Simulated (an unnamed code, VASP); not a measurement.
**Cs2LiSbCl6 in VASP and in the unnamed code**

INCAR

```
SYSTEM = Cs2LiSbCl6
PREC = Accurate
ENCUT = 520
EDIFF = 1E-7
ISMEAR = 0
SIGMA = 0.01
LREAL = .FALSE.
LASPH = .TRUE.
NELM = 100
ALGO = Normal
ISIF = 2
LWAVE = .FALSE.
LCHARG = .TRUE.
LELF = .TRUE.
LVHAR = .TRUE.
NBANDS = 45
```

File KPOINTS:

```
regular mesh
0
G
  3 3 3
  0 0 0
```

The input POSCAR:

```
Cs2LiSbCl6
1.0
    0.0000000000      5.3322100000      5.3322100000
    5.3322100000      0.0000000000      5.3322100000
    5.3322100000      5.3322100000      0.0000000000
Cs Li Sb Cl
2 1 1 6
Direct
    0.7500000000      0.7500000000      0.7500000000
    0.2500000000      0.2500000000      0.2500000000
    0.5000000000      0.5000000000      0.5000000000
    0.0000000000      0.0000000000      0.0000000000
    0.7491900000      0.2508100000      0.2508100000
    0.2508100000      0.2508100000      0.7491900000
    0.2508100000      0.7491900000      0.7491900000
    0.2508100000      0.7491900000      0.2508100000
    0.7491900000      0.2508100000      0.7491900000
    0.7491900000      0.7491900000      0.2508100000
```

Input for the unnamed code:

```yaml
crystal:
  lattice:
    - [0.0, 5.33221, 5.33221]
    - [5.33221, 0.0, 5.33221]
    - [5.33221, 5.33221, 0.0]
  atoms:
    - { symbol: Cs, position: [0.75, 0.75, 0.75] }
    - { symbol: Cs, position: [0.25, 0.25, 0.25] }
    - { symbol: Li, position: [0.5, 0.5, 0.5] }
    - { symbol: Sb, position: [0.0, 0.0, 0.0] }
    - { symbol: Cl, position: [0.74919, 0.25081, 0.25081] }
    - { symbol: Cl, position: [0.25081, 0.25081, 0.74919] }
    - { symbol: Cl, position: [0.25081000000000003, 0.74919, 0.74919] }
    - { symbol: Cl, position: [0.25081, 0.74919, 0.25081] }
    - { symbol: Cl, position: [0.74919, 0.25081000000000003, 0.74919] }
    - { symbol: Cl, position: [0.74919, 0.74919, 0.25081000000000003] }
kpoints:
  mp_grid:
    grid: [3, 3, 3]
    shift: [0.0, 0.0, 0.0]
  band_path:
    path:
      - [0.375, 0.375, 0.75]
      - [0.0, 0.0, 0.0]
      - [0.5, 0.5, 0.5]
      - [0.5, 0.25, 0.75]
      - [0.5, 0.0, 0.5]
    npoints: 6
hamiltonian:
  xc: lda
scf:
  n_extra_bands: 10
  occupations:
    method: fixed
```

Alike in both runs: task single point; functional LDA; k mesh 3 × 3 × 3; no spin polarisation.

```csv
,VASP,unnamed code
version,VASP 6.6.1,unnamed code
potentials or method,"VASP PAW LDA potentials, release 64 (Cs_sv, Li_sv, Sb, Cl), cutoff 520 eV","plane waves, PAW"
occupations,"gaussian, width 0.01 eV",fixed
valence electrons in the cell,68,78
```

```tsv
	VASP	unnamed code	unnamed code less VASP
gap on the k mesh at the Fermi level (eV)	2.97	2.98	+0.007
```

LDA's correlation is that of Perdew and Zunger in VASP and of Perdew and Wang (1992) in the unnamed code. VASP's potentials hold 68 valence electrons a cell and the unnamed code's 78, so a difference there can come from the potentials and not from the codes.

Neither program's run includes spin-orbit coupling. Noted on VASP's run: the cutoff is under 1.25 times that of the potentials, so the pressure is a little rough.
